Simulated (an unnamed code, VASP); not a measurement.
**One calculation of ZnO, two programs**

File INCAR:

```
SYSTEM = ZnO
PREC = Accurate
ENCUT = 520
EDIFF = 1E-6
ISMEAR = 0
SIGMA = 0.02
LREAL = .FALSE.
LASPH = .TRUE.
NELM = 100
ALGO = Normal
ISIF = 2
LWAVE = .FALSE.
LCHARG = .TRUE.
GGA = PE
LELF = .TRUE.
LVHAR = .TRUE.
NBANDS = 46
```

KPOINTS

```
Automatic mesh
0
G
  4 4 8
  0 0 0
```

Contents of POSCAR:

```
ZnO
1.0
    5.5539546584     -0.0503760360      0.0235822991
   -0.0503760360      5.5467280848      0.0265082227
    0.0139281413      0.0156562458      3.2233220933
Zn O
4 4
Direct
    0.1733351307      0.1899589949      0.5041649851
    0.8086977962      0.8148778227      0.5152137959
    0.7029577823      0.3202943207     -0.0051786393
    0.3209361304      0.6690044796      0.0256401343
    0.8133852284      0.1758602060      0.4796137894
    0.2091628896      0.8178268878      0.4975737415
    0.6754096999      0.6901926661     -0.0273025093
    0.3115893208      0.2971266851     -0.0065755443
```

Input for the unnamed code:

```yaml
crystal:
  lattice:
    - [5.5539546584, -0.050376036, 0.0235822991]
    - [-0.050376036, 5.5467280848, 0.0265082227]
    - [0.0139281413, 0.0156562458, 3.2233220933]
  atoms:
    - { symbol: Zn, position: [0.1733351307, 0.1899589949, 0.5041649851] }
    - { symbol: Zn, position: [0.8086977962, 0.8148778227, 0.5152137959] }
    - { symbol: Zn, position: [0.7029577823, 0.3202943207, -0.0051786393] }
    - { symbol: Zn, position: [0.3209361304, 0.6690044796, 0.0256401343] }
    - { symbol: O, position: [0.8133852284, 0.175860206, 0.4796137894] }
    - { symbol: O, position: [0.2091628896, 0.8178268878, 0.4975737415] }
    - { symbol: O, position: [0.6754096999, 0.6901926661, -0.0273025093] }
    - { symbol: O, position: [0.3115893208, 0.2971266851, -0.0065755443] }
basis:
  ecutwfc: 420
kpoints:
  mp_grid: { grid: [4, 4, 8] }
hamiltonian:
  xc: pbe
scf:
  occupations: { method: gaussian, width: 0.02 }
output:
  forces: true
  stress: true
  eigenvalues: true
```

Change from the starting cell: all atoms moved at random (sigma 0.07 Å), cell strained at random (1 %).

Alike in both runs: task single point; functional PBE; k mesh 4 × 4 × 8; occupations gaussian, width 0.02 eV; no spin polarisation.

```csv
,VASP,unnamed code
version,VASP 6.6.1,unnamed code
potentials or method,"VASP PAW PBE potentials, release 64 (Zn, O), cutoff 520 eV","scalar-relativistic, plane waves, PAW"
valence electrons in the cell,72,72
```

```csv
,VASP,unnamed code,unnamed code less VASP
gap on the k mesh at the Fermi level (eV),0.70,0.71,+0.011
least direct gap on the mesh (eV),0.70,0.71,+0.011
pressure (GPa),8.1,7.1,-1.06
"traceless stress, the component that is largest in VASP (GPa)",8.25,7.71,-0.539
rms of the force components (eV/Å),1.019,0.979,-0.0391
```

Atom by atom the forces differ by 0.042 eV/Å (rms over components). The functional is the same, so the differences come from potentials, cutoffs and numerics.

Run times:

|  | unnamed code | VASP |
| --- | --- | --- |
| wall time | 16 s | not given |
| run on | 2 threads | 1 core |
| processor | Intel Xeon at 2.7 GHz | AMD EPYC 7R43 (Zen 3) |
| launch command | `dft run input.yaml --threads 2 --pin off --max-ram 5120MiB --backend cpu --events-out ev --progress --plain --runs-dir out` | `mpirun -np 1 vasp_std > vasp.out` |

Each run was timed once on a host shared with other jobs, which can slow it. A time includes anything else that the run computed. The unnamed code was a development build. These times show the scale of the cost.
